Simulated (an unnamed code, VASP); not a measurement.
**NaCdCl3 in VASP and in the unnamed code**

The input INCAR:

```
  PREC = Accurate
  ENCUT = 520
  EDIFF = 1E-6
  ISMEAR = -1
  SIGMA = 0.02
  LREAL = False
  LASPH = True
  NELM = 80
  ALGO = Normal
  ISIF = 2
  LWAVE = False
  LCHARG = True
  GGA = PE
  LELF = True
  LVHAR = True
  NBANDS = 28
```

File KPOINTS:

```
regular mesh
0
Gamma
  6 6 6
```

The input POSCAR:

```
NaCdCl3
1.0
    5.1414685176      0.0000000000      0.0000000000
    0.0000000000      5.1414685176      0.0000000000
    0.0000000000      0.0000000000      5.1815487241
Na Cd Cl
1 1 3
Direct
    0.0000000000      0.0000000000      0.0000000000
    0.5000000000      0.5000000000      0.5000000000
    0.5000000000      0.5000000000      0.0000000000
    0.5000000000      0.0000000000      0.5000000000
    0.0000000000      0.5000000000      0.5000000000
```

Input for the unnamed code:

```yaml
crystal:
  lattice:
    - [5.1414685176, 0.0, 0.0]
    - [0.0, 5.1414685176, 0.0]
    - [0.0, 0.0, 5.1815487241]
  atoms:
    - { symbol: Na, position: [0.0, 0.0, 0.0] }
    - { symbol: Cd, position: [0.5, 0.5, 0.5] }
    - { symbol: Cl, position: [0.5, 0.5, 0.0] }
    - { symbol: Cl, position: [0.5, 0.0, 0.5] }
    - { symbol: Cl, position: [0.0, 0.5, 0.5] }
kpoints:
  mp_grid: { grid: [6, 6, 6] }
  band_path:
    path: [[0.0, 0.0, 0.0], [0.0, 0.5, 0.0], [0.5, 0.5, 0.0], [0.5, 0.5, 0.5]]
    npoints: 1
hamiltonian:
  xc: pbe
scf:
  occupations: { method: fermi_dirac, width: 0.02 }
  n_extra_bands: 5
output:
  forces: true
  stress: true
  eigenvalues: true
  write_density: true
  write_potential: true
  elf: true
  volumetric_format: npy
```

Change from the starting cell: epitaxial_xy strain -0.5%.

Alike in both runs: task single point; functional PBE; k mesh 6 × 6 × 6; occupations fermi-dirac, width 0.02 eV; no spin polarisation.

|  | VASP | unnamed code |
| --- | --- | --- |
| version | VASP 6.6.1 | unnamed code |
| potentials or method | VASP PAW PBE potentials, release 64 (Na_pv, Cd, Cl) | plane waves, PAW |
| plane-wave cutoff (eV) | 520 | 420 |
| valence electrons in the cell | 40 | 50 |

|  | VASP | unnamed code | unnamed code less VASP |
| --- | --- | --- | --- |
| gap on the k mesh at the Fermi level (eV) | 1.88 | 1.89 | +0.009 |
| pressure (GPa) | 1.4 | 1.2 | -0.15 |
| traceless stress, the component that is largest in VASP (GPa) | -0.24 | -0.23 | +0.010 |

The functional is the same, so the differences come from potentials, cutoffs and numerics. VASP's potentials hold 40 valence electrons a cell and the unnamed code's 50, so a difference there can come from the potentials and not from the codes.

How long it took:

- unnamed code: 5.4 s of wall time on 2 threads (processor not recorded), started by `dft run input.yaml --threads 2 --pin off --max-ram 2211MiB --backend cpu --events-out ev --progress --plain --runs-dir out`.

Each run was timed once on a host shared with other jobs, which can slow it. A run may also have computed things that aren't shown. The unnamed code was a development build. These times show the scale of the cost.
